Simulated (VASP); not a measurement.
# InSb (P1) in VASP: further runs

InSb is run at these levels: PBE; tasks: single point.

Program: VASP 6.6.1. These are calculated values, not measurements. Logs are shortened: lines on timing, memory, paths and dates and some standing lists are left out, and cuts for length are marked.

**1. The cell of the first run**

The typed cell holds 4 atoms: a = 4.668 Å, b = 4.730 Å, c = 6.664 Å, α = 90.09°, β = 88.91°, γ = 89.95°.

**2. Single point, PBE**

Input file INCAR:

```
SYSTEM = InSb
PREC = Accurate
ENCUT = 500
EDIFF = 1E-6
ISMEAR = -1
SIGMA = 0.05
LREAL = .False.
LASPH = .True.
NELM = 120
ALGO = Normal
ISIF = 2
LWAVE = .False.
LCHARG = .False.
GGA = PE
NBANDS = 26
GGA_COMPAT = .False.
```

Input file KPOINTS:

```
Automatic mesh
0
Gamma
  4 4 3
  0 0 0
```

Input file POSCAR:

```
InSb
1.0
    3.2995890000      3.3022730000      0.0446630000
   -3.3432060000      3.3458900000     -0.0035340000
    0.0481980000      0.0411290000      6.6635780000
In Sb
2 2
Direct
    0.9991750000      0.9841470000      0.9982210000
    0.4896070000      0.4989920000      0.5061920000
    0.4858610000      0.0022930000      0.2458620000
    0.9996540000      0.4857870000      0.7557650000
```

Potentials or basis: VASP PAW PBE potentials, release 64 (In_d, Sb).

Started as:

```sh
$ cat potpaw_PBE.64/In_d/POTCAR potpaw_PBE.64/Sb/POTCAR > POTCAR
$ mpirun -np 1 vasp_std > vasp.out
```

OUTCAR:

```text
SYSTEM = InSb
   PREC = Accurate
   ENCUT = 500
   EDIFF = 1E-6
   ISMEAR = -1
   LREAL = .False.
   LASPH = .True.
   NELM = 120
   ISIF = 2
   GGA = PE

 ion  position               nearest neighbor table
   1  0.999  0.984  0.998-   3 2.83   4 2.86   4 2.87   3 2.88
   2  0.490  0.499  0.506-   4 2.80   3 2.92   4 2.93   3 2.95
   3  0.486  0.002  0.246-   1 2.83   1 2.88   2 2.92   2 2.95
   4  1.000  0.486  0.756-   2 2.80   1 2.86   1 2.87   2 2.93

  LATTYP: Found a triclinic cell.
 ALAT       =     8.0632896141
 B/A-ratio  =     0.5789740476
 C/A-ratio  =     0.5865976629
 COS(alpha) =     0.0008006166
 COS(beta)  =     0.0016977663
 COS(gamma) =     0.5632348930

  Lattice vectors:

 A1 = (  -3.2513910000,  -3.2611440000,   6.6189150000)
 A2 = (  -3.2995890000,  -3.3022730000,  -0.0446630000)
 A3 = (   3.3432060000,  -3.3458900000,   0.0035340000)

Analysis of symmetry for initial positions (statically):
=====================================================================
 Subroutine PRICEL returns:
 Original cell was already a primitive cell.

 Routine SETGRP: Setting up the symmetry group for a
 triclinic supercell.

 Subroutine GETGRP returns: Found  1 space group operations
 (whereof  1 operations were pure point group operations)
 out of a pool of  2 trial point group operations.

The static configuration has the point symmetry C_1 .

Analysis of symmetry for dynamics (positions and initial velocities):
=====================================================================
 Subroutine PRICEL returns:
 Original cell was already a primitive cell.

 Routine SETGRP: Setting up the symmetry group for a
 triclinic supercell.

 Subroutine GETGRP returns: Found  1 space group operations
 (whereof  1 operations were pure point group operations)
 out of a pool of  2 trial point group operations.

The dynamic configuration has the point symmetry C_1 .

 Subroutine INISYM returns: Found  1 space group operations
 (whereof  1 operations are pure point group operations),
 and found     1 'primitive' translations

----------------------------------------------------------------------------------------

                                     Primitive cell

  volume of cell :     147.1200

[... 89 lines left out ...]
   LASPH  =      T    aspherical Exc in radial PAW
   ENCUT  =  500.0 eV  36.75 Ry    6.06 a.u.   8.51  8.62 12.15*2*pi/ulx,y,z
   NELM   =    120;   NELMIN=  2; NELMDL= -5     # of ELM steps
   EDIFF  = 0.1E-05   stopping-criterion for ELM
   LREAL  =      F    real-space projection
   EDIFFG = 0.1E-04   stopping-criterion for IOM
   NSW    =      0    number of steps for IOM
   IBRION =     -1    ionic relax: 0-MD 1-quasi-New 2-CG
   NFREE  =      0    steps in history (QN), initial steepest desc. (CG)
   ISIF   =      2    stress and relaxation
   ISYM   =      2    0-nonsym 1-usesym 2-fastsym
   POTIM  = 0.5000    time-step for ionic-motion
   TEBEG  =    0.0;   TEEND  =   0.0 temperature during run
   PSTRESS=    0.0 pullay stress
   NELECT =      36.0000    total number of electrons
   NUPDOWN=      -1.0000    fix difference up-down
   EMIN   =  10.00;   EMAX   =-10.00  energy-range for DOS
   EFERMI =   0.00;   METHOD = LEGACY
   ISMEAR =    -1;   SIGMA  =   0.05  broadening in eV -4-tet -1-fermi 0-gaus
   EFERMI_NEDOS =   21; number of points for ismear=-14 and -15
   IALGO  =     38    algorithm
   IMIX   =      4    mixing-type and parameters
     AMIX     =   0.40;   BMIX     =  1.00
     AMIX_MAG =   1.60;   BMIX_MAG =  1.00
  volume/ion in A,a.u.               =      36.78       248.20
  Fermi-wavevector in a.u.,A,eV,Ry     =   1.023965  1.935013 14.265767  1.048504
  Thomas-Fermi vector in A             =   2.157727
   LORBIT       =      0    0 simple, 1 ext, 2 COOP (PROOUT), +10 PAW based schemes
   GGA     = PE    functional components
   LHFCALC =     F    Hartree Fock is set to
   AEXX    =    0.0000 exact exchange contribution
   IVDW    =     0    specifies the selected vdW correction
   LEPSILON=     F    determine dielectric tensor
   LRPA    =     F    only Hartree local field effects (RPA)
 non-spin polarized calculation
  energy-cutoff  :      500.00
  volume of cell :      147.12
 maximum number of plane-waves:      3755
 NGX is ok and might be reduce to    36
   NGX = 17   NGY = 17   NGZ = 25

 number of electron      36.0000001 magnetization

 Free energy of the ion-electron system (eV)
  ---------------------------------------------------
  ext. energy  EPLUGINS =         0.00000000
  ---------------------------------------------------
  free energy    TOTEN  =       -13.77715372 eV

  energy without entropy =      -13.77313575  energy(sigma->0) =      -13.77514473

 E-fermi :   4.3606     XC(G=0):  -8.3467

 val. band max:        4.3503334920   @ k =   0.0000   0.0000   0.0000
 cond. band min:       5.0515592199   @ k =  -0.2500  -0.0000   0.3333
 fundamental gap:      0.7012257279
 Fermi energy:         4.3606049738

 k-point     1 :       0.0000    0.0000    0.0000
  band No.  band energies     occupation
      1     -10.2140      2.00000
      2     -10.1587      2.00000
      3     -10.1578      2.00000
      4     -10.1433      2.00000
      5     -10.1125      2.00000
      6     -10.1101      2.00000
[... 685 lines left out ...]
     25       9.1382      0.00000
     26      10.0887      0.00000

 [... further k-points ...]

------------------------ aborting loop because EDIFF is reached ----------------------------------------

  FORCE on cell =-STRESS in cart. coord.  units (eV):
  Direction    XX          YY          ZZ          XY          YZ          ZX
  --------------------------------------------------------------------------------------
  -------------------------------------------------------------------------------------
  Total        0.1907869      0.2644660     -0.4013352      0.5991109     -0.2753370     -0.5357351
  in kB        2.0777221      2.8801078     -4.3706511      6.5244832     -2.9984964     -5.8343032
  external PRESSURE =       0.1957262 kB  Pullay stress =       0.0000000 kB

 VOLUME and BASIS-vectors are now :
 -----------------------------------------------------------------------------
  energy-cutoff  :      500.00
  volume of cell :      147.12
      direct lattice vectors                 reciprocal lattice vectors
     3.299589000  3.302273000  0.044663000     0.151548038  0.151424325 -0.002030777
    -3.343206000  3.345890000 -0.003534000    -0.149558998  0.149435284  0.000159422
     0.048198000  0.041129000  6.663578000    -0.001095077 -0.000935678  0.150083223

 POSITION                                       TOTAL-FORCE (eV/Angst)
 -----------------------------------------------------------------------------------
      0.05477      6.63345      6.69287        -0.174449     -0.116325      0.080028
     -0.02833      3.30721      3.39315         0.199576      0.318792     -0.369308
      1.60733      1.62223      1.66001         0.280155      0.095163      0.370735
      1.71079      4.95760      5.07903        -0.305282     -0.297631     -0.081455
 -----------------------------------------------------------------------------------
    total drift:                                0.000052      0.001134      0.000327

  FREE ENERGIE OF THE ION-ELECTRON SYSTEM (eV)
  ---------------------------------------------------
  free  energy   TOTEN  =       -13.7771537187 eV

  energy  without entropy=      -13.7731357470  energy(sigma->0) =      -13.77514473
```

stdout:

```text
POSCAR found type information on POSCAR InSb
 POSCAR found :  2 types and       4 ions
 scaLAPACK will be used
 LDA part: xc-table for (Slater+PW92), standard interpolation
 POSCAR, INCAR and KPOINTS ok, starting setup
 FFT: planning ... GRIDC
 FFT: planning ... GRID_SOFT
 FFT: planning ... GRID
 WAVECAR not read
 entering main loop
```

Run time: 39 s. Hardware: 1 thread of Intel Xeon 6975P-C (Granite Rapids), shared host; peak memory 0.28 GiB.

Results:

```
Free energy   : -13.7772 eV
Pressure      : 0.0 GPa
Largest force : 0.527 eV/Å
```

Forces on the atoms (eV/Å):
```
In  -0.174 -0.116  0.080
In   0.200  0.319 -0.369
Sb   0.280  0.095  0.371
Sb  -0.305 -0.298 -0.081
```

Caveat: spin-orbit coupling is left out, which moves the levels of the heavy elements.

**3. Single point, PBE**

Input file INCAR:

```
  ALGO = Normal
  EDIFF = 1E-6
  ENCUT = 500
  GGA = PE
  GGA_COMPAT = F
  ISIF = 2
  ISMEAR = -1
  LASPH = T
  LCHARG = F
  LREAL = F
  LWAVE = F
  NBANDS = 26
  NELM = 120
  PREC = Accurate
  SIGMA = 0.05
```

Input file KPOINTS:

```
k-points
0
Gamma
  4 4 3
```

POSCAR is that of step 2.

Potentials or basis: VASP PAW PBE potentials, release 64 (In_d, Sb).

Started as:

```sh
$ cat potpaw_PBE.64/In_d/POTCAR potpaw_PBE.64/Sb/POTCAR > POTCAR
$ mpirun -np 1 vasp_std > vasp.out
```

OUTCAR:

```text
EDIFF = 1E-6
   ENCUT = 500
   GGA = PE
   ISIF = 2
   ISMEAR = -1
   LASPH = T
   LREAL = F
   NELM = 120
   PREC = Accurate

 ion  position               nearest neighbor table
   1  0.999  0.984  0.998-   3 2.83   4 2.86   4 2.87   3 2.88
   2  0.490  0.499  0.506-   4 2.80   3 2.92   4 2.93   3 2.95
   3  0.486  0.002  0.246-   1 2.83   1 2.88   2 2.92   2 2.95
   4  1.000  0.486  0.756-   2 2.80   1 2.86   1 2.87   2 2.93

  LATTYP: Found a triclinic cell.
 ALAT       =     8.0632896141
 B/A-ratio  =     0.5789740476
 C/A-ratio  =     0.5865976629
 COS(alpha) =     0.0008006166
 COS(beta)  =     0.0016977663
 COS(gamma) =     0.5632348930

  Lattice vectors:

 A1 = (  -3.2513910000,  -3.2611440000,   6.6189150000)
 A2 = (  -3.2995890000,  -3.3022730000,  -0.0446630000)
 A3 = (   3.3432060000,  -3.3458900000,   0.0035340000)

Analysis of symmetry for initial positions (statically):
=====================================================================
 Subroutine PRICEL returns:
 Original cell was already a primitive cell.

[... 172 lines left out ...]

 E-fermi :   4.3606     XC(G=0):  -8.3467

 val. band max:        4.3503334920   @ k =   0.0000   0.0000   0.0000
 cond. band min:       5.0515592199   @ k =  -0.2500  -0.0000   0.3333
 fundamental gap:      0.7012257279
 Fermi energy:         4.3606049738

 k-point     1 :       0.0000    0.0000    0.0000
  band No.  band energies     occupation
      1     -10.2140      2.00000
      2     -10.1587      2.00000
      3     -10.1578      2.00000
      4     -10.1433      2.00000
      5     -10.1125      2.00000
      6     -10.1101      2.00000
[... 685 lines left out ...]
     25       9.1382      0.00000
     26      10.0887      0.00000

 [... further k-points ...]

------------------------ aborting loop because EDIFF is reached ----------------------------------------

  FORCE on cell =-STRESS in cart. coord.  units (eV):
  Direction    XX          YY          ZZ          XY          YZ          ZX
  --------------------------------------------------------------------------------------
  -------------------------------------------------------------------------------------
  Total        0.1907869      0.2644660     -0.4013352      0.5991109     -0.2753370     -0.5357351
  in kB        2.0777221      2.8801078     -4.3706511      6.5244832     -2.9984964     -5.8343032
  external PRESSURE =       0.1957262 kB  Pullay stress =       0.0000000 kB

 VOLUME and BASIS-vectors are now :
 -----------------------------------------------------------------------------
  energy-cutoff  :      500.00
  volume of cell :      147.12
      direct lattice vectors                 reciprocal lattice vectors
     3.299589000  3.302273000  0.044663000     0.151548038  0.151424325 -0.002030777
    -3.343206000  3.345890000 -0.003534000    -0.149558998  0.149435284  0.000159422
     0.048198000  0.041129000  6.663578000    -0.001095077 -0.000935678  0.150083223

 POSITION                                       TOTAL-FORCE (eV/Angst)
 -----------------------------------------------------------------------------------
      0.05477      6.63345      6.69287        -0.174449     -0.116325      0.080028
     -0.02833      3.30721      3.39315         0.199576      0.318792     -0.369308
      1.60733      1.62223      1.66001         0.280155      0.095163      0.370735
      1.71079      4.95760      5.07903        -0.305282     -0.297631     -0.081455
 -----------------------------------------------------------------------------------
    total drift:                                0.000052      0.001134      0.000327

  FREE ENERGIE OF THE ION-ELECTRON SYSTEM (eV)
  ---------------------------------------------------
  free  energy   TOTEN  =       -13.7771537187 eV

  energy  without entropy=      -13.7731357470  energy(sigma->0) =      -13.77514473
```

stdout:

```text
POSCAR found type information on POSCAR InSb
 POSCAR found :  2 types and       4 ions
 scaLAPACK will be used
 LDA part: xc-table for (Slater+PW92), standard interpolation
 POSCAR, INCAR and KPOINTS ok, starting setup
 FFT: planning ... GRIDC
 FFT: planning ... GRID_SOFT
 FFT: planning ... GRID
 WAVECAR not read
 entering main loop
```

Run time: 39 s. Hardware: 1 thread of Intel Xeon 6975P-C (Granite Rapids), shared host; peak memory 0.28 GiB.

Results:

```
Free energy   : -13.7772 eV
Pressure      : 0.0 GPa
Largest force : 0.527 eV/Å
```

Forces on the atoms (eV/Å):
```
In  -0.174 -0.116  0.080
In   0.200  0.319 -0.369
Sb   0.280  0.095  0.371
Sb  -0.305 -0.298 -0.081
```

Stress tensor (GPa, compression positive):
```
 0.21  0.65 -0.58
 0.65  0.29 -0.30
-0.58 -0.30 -0.44
```

Caveat: spin-orbit coupling is left out, which moves the levels of the heavy elements.
